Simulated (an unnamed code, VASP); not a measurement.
# Sr4Ir in VASP and in the unnamed code

```
Sr Ir
1.0
    -4.19026    4.19026    4.19026
     4.19026   -4.19026    4.19026
     4.19026    4.19026   -4.19026
Sr Ir
4 1
Direct
  0.50000 0.50000 0.50000
  0.00000 0.00000 0.50000
  0.00000 0.50000 0.00000
  0.50000 0.00000 0.00000
  0.00000 0.00000 0.00000
```

Alike in both runs: task single point; functional PBE; k mesh 4 × 4 × 4; occupations gaussian, width 0.1 eV; no spin polarisation.

|  | VASP | unnamed code |
| --- | --- | --- |
| version | VASP 6.6.1 | unnamed code |
| potentials or method | VASP PAW PBE potentials, release 64 (Sr_sv, Ir) | scalar-relativistic, plane waves, PAW |
| plane-wave cutoff (eV) | 520 | 420 |
| valence electrons in the cell | 49 | 57 |

```csv
,VASP,unnamed code,unnamed code less VASP
gap on the k mesh at the Fermi level (eV),none,none,-
pressure (GPa),-4.1,-4.1,-0.01
```

A gap of «none» marks a metal or a gap that the smearing closes. The functional is the same, so the differences come from potentials, cutoffs and numerics. VASP's potentials hold 49 valence electrons a cell and the unnamed code's 57, so a difference there can come from the potentials and not from the codes.

Neither program's run includes spin-orbit coupling.

Run times:

|  | VASP | unnamed code |
| --- | --- | --- |
| wall time | not given | 3.1 s |
| run on | 1 core | 1 thread |
| processor | Intel Xeon Platinum 8259CL (Skylake/Cascade Lake) | Intel Xeon Platinum 8581C (Emerald Rapids) |
| launch command | `mpirun -np 1 vasp_std > vasp.out` | `dft run input.yaml --threads 1 --pin off --max-ram 2560MiB --backend cpu --events-out ev --progress --plain --runs-dir out` |

Each run was timed once on a shared host, so it is rough. A time includes anything else that the run computed. The unnamed code was a development build.
